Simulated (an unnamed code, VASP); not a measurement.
## Si2Mo: VASP beside the unnamed code

```xyz
3
Lattice="-1.6000 1.6000 3.9305 1.6000 -1.6000 3.9305 1.6000 1.6000 -3.9305" Properties=species:S:1:pos:R:3 pbc="T T T"
Mo    0.0000    0.0000    0.0000
Si    0.0000    0.0000    5.2433
Si    0.0000    0.0000    2.6177
```

Alike in both runs: task relaxation of cell and atoms; functional PBE; dispersion D3(BJ); k mesh 12 × 12 × 12; occupations fermi-dirac, width 0.05 eV; no spin polarisation.

```csv
,VASP,unnamed code
version,VASP 6.6.1,unnamed code
potentials or method,"VASP PAW PBE potentials, release 64 (Mo_sv, Si)",unnamed-code PAW
plane-wave cutoff (eV),600,420
valence electrons in the cell,22,22
```

|  | VASP | unnamed code | unnamed code less VASP |
| --- | --- | --- | --- |
| relaxed volume (Å³/atom) | 13.14 | 13.13 | -0.009 |
| relaxed length of the cell vector where the two differ most in proportion (Å) | 4.501 | 4.500 | -0.0010 |

Noted on the unnamed code's run: the plane-wave basis is chosen anew once the cell has moved, so the energies of steps on either side of that aren't comparable.

Time and hardware:

|  | VASP | unnamed code |
| --- | --- | --- |
| wall time | not given | 11 s |
| run on | 1 core | 2 threads |
| processor | Intel Xeon 6975P-C (Granite Rapids) | Arm Neoverse V1 |
| launch command | `mpirun -np 1 vasp_std > vasp.out` | `dft run input.yaml --threads 2 --pin off --max-ram 5120MiB --backend cpu --events-out ev --progress --plain --runs-dir out` |

Each run was timed once on a shared host, so it is rough. The unnamed code's time covers its whole relaxation, of 5 steps. The unnamed code was a development build. These times show the scale of the cost.
